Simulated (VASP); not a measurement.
Input of a VASP 6.6.1 run:

INCAR

```
PREC = Accurate
ENCUT = 600
EDIFF = 1E-6
ISMEAR = 0
SIGMA = 0.05
LREAL = F
LASPH = T
NELM = 120
ALGO = Normal
ISIF = 2
LWAVE = F
LCHARG = T
GGA = CA
LELF = T
LVHAR = T
NBANDS = 28
GGA_COMPAT = F
```

KPOINTS

```
regular mesh
0
Gamma
  6 6 6
```

File POSCAR:

```
BaTiO3
1.0
    2.7879170987      1.6096046874      2.2805008918
   -2.7879170987      1.6096046874      2.2805008918
    0.0000000000     -3.2192093748      2.2805008918
Ba Ti O
1 1 3
Direct
    0.0297555863      0.0297555863      0.0297555863
    0.5093382133      0.5093382133      0.5093382133
    0.4910325072      0.4910325072      0.9867745297
    0.4910325072      0.9867745297      0.4910325072
    0.9867745297      0.4910325072      0.4910325072
```

Potentials or basis: VASP PAW LDA potentials, release 64 (Ba_sv, Ti_sv, O).

Run with:

```sh
$ cat potpaw_LDA.64/Ba_sv/POTCAR potpaw_LDA.64/Ti_sv/POTCAR potpaw_LDA.64/O/POTCAR > POTCAR
$ mpirun -np 1 vasp_std > vasp.out
```

(1) Predict the largest force.

(2) Estimate the pressure.

(3) Predict the band gap on the k mesh.

## Answers

(1) 1.735 eV/Å.

(2) 4.3 GPa.

(3) 2.12 eV (least direct gap 2.41 eV).

Caveat: the cell differs from its parent crystal (all Ba atoms moved -0.200 Å, as atom 1 towards its neighbour atom 2 (Ti) at 3.360 Å); the cell stands under pressure; spin-orbit coupling is left out, which moves the levels of the heavy elements; forces of over 1 eV/Å act on the atoms, so gaps and moduli don't describe the material at rest.

Timing: the LDA single point behind this (5 atoms in its input) needed 43 s of wall time on one MPI rank of Intel Xeon (Emerald Rapids). The host was shared with other jobs.
